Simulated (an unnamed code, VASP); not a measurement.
# Two plane-wave programs on Ga2SnO2

```
Ga Sn O
1.0
     3.08629    0.00000    0.00000
    -1.54315    2.67281    0.00000
     0.00000    0.00000    9.29987
Ga Sn O
2 1 2
Direct
  0.00000 0.00000 0.00460
  0.66667 0.33333 0.31243
  0.33333 0.66667 0.59169
  0.66667 0.33333 0.91753
  0.33333 0.66667 0.14375
```

Alike in both runs: functional PBE; k mesh 12 × 12 × 4; occupations gaussian, width 0.1 eV; no spin polarisation.

The unnamed code relaxed the structure, and its values are those at the end. VASP's run is a single point on that final structure, the one shown.

|  | VASP | unnamed code |
| --- | --- | --- |
| version | VASP 6.6.1 | unnamed code |
| potentials or method | VASP PAW PBE potentials, release 64 (Ga_d, Sn_d, O) | scalar-relativistic, plane waves, PAW |
| plane-wave cutoff (eV) | 520 | 420 |
| valence electrons in the cell | 52 | 52 |

```tsv
	VASP	unnamed code	unnamed code less VASP
gap on the k mesh at the Fermi level (eV)	none	none	-
pressure (GPa)	0.3	0.0	-0.31
rms of the force components (eV/Å)	0.017	0.001	-0.0160
```

A gap of «none» marks a metal or a gap that the smearing closes.

Run times:

|  | unnamed code | VASP |
| --- | --- | --- |
| wall time | 270 s | not given |
| run on | 1 thread | 1 core |
| processor | Intel Xeon Platinum 8259CL (Skylake/Cascade Lake) | Intel Xeon 8259CL |
| launch command | `dft run input.yaml --threads 1 --pin off --max-ram 2560MiB --backend cpu --events-out ev --progress --plain --runs-dir out` | `mpirun -np 1 vasp_std > vasp.out` |

Each run was timed once on a shared host, so it is rough. The unnamed code's time covers its whole relaxation, of 16 steps. The unnamed code was a development build. These times show the scale of the cost.
